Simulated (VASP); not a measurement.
# CuO (Cc) in VASP: further runs

Runs on CuO. Level: PBE. Tasks: single point.

Everything below comes from runs of VASP 6.6.1. Logs are shortened: lines on timing, memory, paths and dates and some standing lists are left out, and cuts for length are marked.

### Step 1. The cell of the first run

It takes space group Cc (No. 9, monoclinic). Conventional cell: a = 4.689 Å, b = 3.427 Å, c = 5.132 Å, α = 90.00°, β = 99.65°, γ = 90.00°. Within 2.5 Å of Cu (site symmetry 1) lie 4 O at 1.91 to 2.02 Å. O (site symmetry 1) has 4 Cu at 1.91 to 2.02 Å within 2.5 Å.

### Step 2. Single point, PBE

Contents of INCAR:

```
SYSTEM = CuO
PREC = Accurate
ENCUT = 520
EDIFF = 1E-7
ISMEAR = -1
SIGMA = 0.02
LREAL = .False.
LASPH = .True.
NELM = 100
ALGO = Normal
ISIF = 2
LWAVE = .False.
LCHARG = .True.
GGA = PE
LELF = .True.
LVHAR = .True.
NBANDS = 25
```

Contents of KPOINTS:

```
Automatic mesh
0
Gamma
  16 16 8
  0 0 0
```

Contents of POSCAR:

```
CuO
1.0
    2.3446500000     -1.7134000000      0.0000000000
    2.3446500000      1.7134000000      0.0000000000
   -0.8605500000      0.0000000000      5.0594400000
Cu O
2 2
Direct
    0.0032000000      0.4968000000      0.0000000000
    0.4968000000      0.0032000000      0.5000000000
    0.5714000000      0.4056000000      0.2537000000
    0.4056000000      0.5714000000      0.7537000000
```

Potentials or basis: VASP PAW PBE potentials, release 64 (Cu, O).

On the command line:

```
$ cat potpaw_PBE.64/Cu/POTCAR potpaw_PBE.64/O/POTCAR > POTCAR
$ mpirun -np 1 vasp_std > vasp.out
```

OUTCAR:

```text
SYSTEM = CuO
   PREC = Accurate
   ENCUT = 520
   EDIFF = 1E-7
   ISMEAR = -1
   LREAL = .False.
   LASPH = .True.
   NELM = 100
   ISIF = 2
   GGA = PE

 ion  position               nearest neighbor table
   1  0.003  0.497  0.000-   4 1.91   3 1.93   4 1.98   3 2.02
   2  0.497  0.003  0.500-   3 1.91   4 1.93   3 1.98   4 2.02
   3  0.571  0.406  0.254-   2 1.91   1 1.93   2 1.98   1 2.02
   4  0.406  0.571  0.754-   1 1.91   2 1.93   1 1.98   2 2.02

  LATTYP: Found a base centered monoclinic cell.
 ALAT       =     4.6893000000
 B/A-ratio  =     0.7307700510
 C/A-ratio  =     1.0944283424
 COS(beta)  =    -0.1676798048

  Lattice vectors:

 A1 = (   2.3446500000,  -1.7134000000,   0.0000000000)
 A2 = (   2.3446500000,   1.7134000000,   0.0000000000)
 A3 = (  -0.8605500000,   0.0000000000,   5.0594400000)

Analysis of symmetry for initial positions (statically):
=====================================================================
 Subroutine PRICEL returns:
 Original cell was already a primitive cell.

 Routine SETGRP: Setting up the symmetry group for a
 base centered monoclinic supercell.

 Subroutine GETGRP returns: Found  2 space group operations
 (whereof  1 operations were pure point group operations)
 out of a pool of  4 trial point group operations.

The static configuration has the point symmetry C_1 .
 The point group associated with its full space group is C_1h.

Analysis of symmetry for dynamics (positions and initial velocities):
=====================================================================
 Subroutine PRICEL returns:
 Original cell was already a primitive cell.

 Routine SETGRP: Setting up the symmetry group for a
 base centered monoclinic supercell.

 Subroutine GETGRP returns: Found  2 space group operations
 (whereof  1 operations were pure point group operations)
 out of a pool of  4 trial point group operations.

The dynamic configuration has the point symmetry C_1 .
 The point group associated with its full space group is C_1h.

 Subroutine INISYM returns: Found  2 space group operations
 (whereof  1 operations are pure point group operations),
 and found     1 'primitive' translations

----------------------------------------------------------------------------------------

                                     Primitive cell

  volume of cell :      40.6508

  direct lattice vectors                    reciprocal lattice vectors
     2.344650000 -1.713400000  0.000000000     0.213251445 -0.291817439  0.036271510
     2.344650000  1.713400000  0.000000000     0.213251445  0.291817439  0.036271510
    -0.860550000  0.000000000  5.059440000     0.000000000  0.000000000  0.197650333

  length of vectors
     2.903984019  2.903984019  5.132102826     0.363248151  0.363248151  0.197650333

  position of ions in fractional coordinates (direct lattice)
     0.003200000  0.496800000  0.000000000
     0.496800000  0.003200000  0.500000000
     0.571400000  0.405600000  0.253700000
     0.405600000  0.571400000  0.753700000

  ion indices of the primitive-cell ions
   primitive index   ion index
                 1           1
                 2           2
                 3           3
                 4           4

----------------------------------------------------------------------------------------

 KPOINTS: Automatic mesh

Automatic generation of k-mesh.
 Grid dimensions read from file:
 generate k-points for:   16   16    8

 Generating k-lattice:

  Cartesian coordinates                     Fractional coordinates (reciprocal lattice)
     0.013328215 -0.018238590  0.002266969     0.062500000 -0.000000000  0.000000000
     0.013328215  0.018238590  0.002266969    -0.000000000  0.062500000  0.000000000
     0.000000000  0.000000000  0.024706292     0.000000000  0.000000000  0.125000000

  Length of vectors
     0.022703009  0.022703009  0.024706292

  Shift w.r.t. Gamma in fractional coordinates (k-lattice)
     0.000000000  0.000000000  0.000000000

 Subroutine IBZKPT returns following result:
 ===========================================

 Found    554 irreducible k-points:

 Following reciprocal coordinates:
            Coordinates               Weight
  0.000000  0.000000  0.000000      1.000000
  0.062500  0.000000  0.000000      4.000000
  0.125000  0.000000  0.000000      4.000000
  0.187500  0.000000 -0.000000      4.000000
  0.250000  0.000000  0.000000      4.000000
  0.312500  0.000000  0.000000      4.000000
[... 16 lines left out ...]
 -0.125000  0.062500  0.000000      4.000000
 -0.062500  0.062500  0.000000      2.000000
 [... further k-points ...]
   k-points           NKPTS =    554   k-points in BZ     NKDIM =    554   number of bands    NBANDS=     25
   number of dos      NEDOS =    301   number of ions     NIONS =      4
   total plane-waves  NPLWV =  23040
   dimension x,y,z NGX =    24 NGY =   24 NGZ =   40
   dimension x,y,z NGXF=    48 NGYF=   48 NGZF=   80
   ions per type =               2   2
   NGX,Y,Z   is equivalent  to a cutoff of  13.74, 13.74, 12.96 a.u.
   NGXF,Y,Z  is equivalent  to a cutoff of  27.48, 27.48, 25.91 a.u.
 SYSTEM =  CuO
   PREC   = accura    normal or accurate (medium, high low for compatibility)
   ISTART =      0    job   : 0-new  1-cont  2-samecut
   ICHARG =      2    charge: 1-file 2-atom 10-const
   ISPIN  =      1    spin polarized calculation?
   LNONCOLLINEAR =      F non collinear calculations
   LSORBIT =      F    spin-orbit coupling
   LASPH  =      T    aspherical Exc in radial PAW
   ENCUT  =  520.0 eV  38.22 Ry    6.18 a.u.   5.40  5.40  9.54*2*pi/ulx,y,z
   NELM   =    100;   NELMIN=  2; NELMDL= -5     # of ELM steps
   EDIFF  = 0.1E-06   stopping-criterion for ELM
   LREAL  =      F    real-space projection
   EDIFFG = 0.1E-05   stopping-criterion for IOM
   NSW    =      0    number of steps for IOM
   IBRION =     -1    ionic relax: 0-MD 1-quasi-New 2-CG
   NFREE  =      0    steps in history (QN), initial steepest desc. (CG)
   ISIF   =      2    stress and relaxation
   ISYM   =      2    0-nonsym 1-usesym 2-fastsym
   POTIM  = 0.5000    time-step for ionic-motion
   TEBEG  =    0.0;   TEEND  =   0.0 temperature during run
   PSTRESS=    0.0 pullay stress
   NELECT =      34.0000    total number of electrons
   NUPDOWN=      -1.0000    fix difference up-down
   EMIN   =  10.00;   EMAX   =-10.00  energy-range for DOS
   EFERMI =   0.00;   METHOD = LEGACY
   ISMEAR =    -1;   SIGMA  =   0.02  broadening in eV -4-tet -1-fermi 0-gaus
   EFERMI_NEDOS =   21; number of points for ismear=-14 and -15
   IALGO  =     38    algorithm
   IMIX   =      4    mixing-type and parameters
     AMIX     =   0.40;   BMIX     =  1.00
     AMIX_MAG =   1.60;   BMIX_MAG =  1.00
  volume/ion in A,a.u.               =      10.16        68.58
  Fermi-wavevector in a.u.,A,eV,Ry     =   1.542451  2.914810 32.370373  2.379155
  Thomas-Fermi vector in A             =   2.648254
   LORBIT       =      0    0 simple, 1 ext, 2 COOP (PROOUT), +10 PAW based schemes
   GGA     = PE    functional components
   LHFCALC =     F    Hartree Fock is set to
   AEXX    =    0.0000 exact exchange contribution
   IVDW    =     0    specifies the selected vdW correction
   LEPSILON=     F    determine dielectric tensor
   LRPA    =     F    only Hartree local field effects (RPA)
 non-spin polarized calculation
  energy-cutoff  :      520.00
  volume of cell :       40.65
 maximum number of plane-waves:      1129
 NGX is ok and might be reduce to    24

 number of electron      33.9999999 magnetization

 Free energy of the ion-electron system (eV)
  ---------------------------------------------------
  ext. energy  EPLUGINS =         0.00000000
  ---------------------------------------------------
  free energy    TOTEN  =       -19.48180949 eV

  energy without entropy =      -19.47874416  energy(sigma->0) =      -19.48027683

 E-fermi :   5.6819     XC(G=0): -11.8989

 val. band max:        5.6806470636   @ k =  -0.3125   0.0625   0.2500
 cond. band min:       5.6820173069   @ k =   0.2500   0.1875   0.2500
 fundamental gap:      0.0013702433
 Fermi energy:         5.6819485851

 k-point     1 :       0.0000    0.0000    0.0000
  band No.  band energies     occupation
      1     -14.2276      2.00000
      2     -12.9142      2.00000
      3      -2.4368      2.00000
      4       0.1485      2.00000
      5       0.5077      2.00000
      6       2.3000      2.00000
[... 17 lines left out ...]
     24      22.0629      0.00000
     25      22.4437      0.00000

 k-point     2 :       0.0625    0.0000    0.0000
  band No.  band energies     occupation
      1     -14.2010      2.00000
      2     -12.9056      2.00000
      3      -2.3933      2.00000
      4       0.1420      2.00000
      5       0.4967      2.00000
      6       1.9315      2.00000
[... 17 lines left out ...]
     24      21.8659      0.00000
     25      22.6452      0.00000

 k-point     3 :       0.1250    0.0000    0.0000
  band No.  band energies     occupation
      1     -14.1242      2.00000
      2     -12.8811      2.00000
      3      -2.2681      2.00000
      4       0.1191      2.00000
      5       0.4692      2.00000
      6       1.3135      2.00000
[... 17 lines left out ...]
     24      21.3868      0.00000
     25      22.4750      0.00000

 k-point     4 :       0.1875    0.0000   -0.0000
  band No.  band energies     occupation
      1     -14.0061      2.00000
      2     -12.8443      2.00000
      3      -2.0775      2.00000
      4       0.0752      2.00000
      5       0.4048      2.00000
      6       0.6742      2.00000
[... 17 lines left out ...]
     24      20.8613      0.00000
     25      22.1908      0.00000
[... 477 lines left out ...]
 k-point    22 :      -0.1875    0.0625    0.0000
  band No.  band energies     occupation
      1     -13.9552      2.00000
      2     -12.8238      2.00000
      3      -1.9989      2.00000
      4       0.0351      2.00000
      5       0.3485      2.00000
      6       0.5105      2.00000
[... 17 lines left out ...]
     24      20.2253      0.00000
     25      21.5909      0.00000

 k-point    23 :      -0.1250    0.0625    0.0000
  band No.  band energies     occupation
      1     -14.0789      2.00000
      2     -12.8631      2.00000
      3      -2.1972      2.00000
      4       0.0872      2.00000
      5       0.4313      2.00000
      6       1.0831      2.00000
[... 17 lines left out ...]
     24      20.6249      0.00000
     25      22.0634      0.00000

 k-point    24 :      -0.0625    0.0625    0.0000
  band No.  band energies     occupation
      1     -14.1642      2.00000
      2     -12.8917      2.00000
      3      -2.3347      2.00000
      4       0.1212      2.00000
      5       0.4713      2.00000
      6       1.6112      2.00000
[... 17 lines left out ...]
     24      21.1654      0.00000
     25      22.5392      0.00000

 [... further k-points ...]

------------------------ aborting loop because EDIFF is reached ----------------------------------------

  FORCE on cell =-STRESS in cart. coord.  units (eV):
  Direction    XX          YY          ZZ          XY          YZ          ZX
  --------------------------------------------------------------------------------------
  -------------------------------------------------------------------------------------
  Total        1.5934119      1.7674856      1.4731701      0.0000000      0.0000000     -0.4585195
  in kB       62.8014114     69.6622088     58.0623003      0.0000000      0.0000000    -18.0717049
  external PRESSURE =      63.5086402 kB  Pullay stress =       0.0000000 kB

 VOLUME and BASIS-vectors are now :
 -----------------------------------------------------------------------------
  energy-cutoff  :      520.00
  volume of cell :       40.65
      direct lattice vectors                 reciprocal lattice vectors
     2.344650000 -1.713400000  0.000000000     0.213251445 -0.291817439  0.036271510
     2.344650000  1.713400000  0.000000000     0.213251445  0.291817439  0.036271510
    -0.860550000  0.000000000  5.059440000     0.000000000  0.000000000  0.197650333

 POSITION                                       TOTAL-FORCE (eV/Angst)
 -----------------------------------------------------------------------------------
      1.17233      0.84573      0.00000        -0.649808      0.365468      0.253690
      0.74205     -0.84573      2.52972        -0.649808     -0.365468      0.253690
      2.07240     -0.28408      1.28358         0.649808      0.269432     -0.253690
      1.64213      0.28408      3.81330         0.649808     -0.269432     -0.253690
 -----------------------------------------------------------------------------------
    total drift:                               -0.000129      0.000000     -0.000507

  FREE ENERGIE OF THE ION-ELECTRON SYSTEM (eV)
  ---------------------------------------------------
  free  energy   TOTEN  =       -19.4818094899 eV

  energy  without entropy=      -19.4787441635  energy(sigma->0) =      -19.48027683
```

Run time: 5.7 min. Hardware: 1 thread of AMD EPYC 9R45 (Zen 5), shared host; peak memory 0.51 GiB.

Results:

- Free energy: -19.4818 eV
- Pressure: 6.4 GPa
- Largest force: 0.788 eV/Å
- Band gap on the k mesh: zero (bands 17 and 18 overlap by 0.72 eV)

Forces on the atoms (eV/Å):
```
Cu  -0.650  0.365  0.254
Cu  -0.650 -0.365  0.254
O    0.650  0.269 -0.254
O    0.650 -0.269 -0.254
```

Caveat: the cell stands under pressure; semilocal functionals often make such compounds metallic where correlation or magnetic order opens a gap, which also shifts bond lengths.

(Part 1 of 2 ends here.)
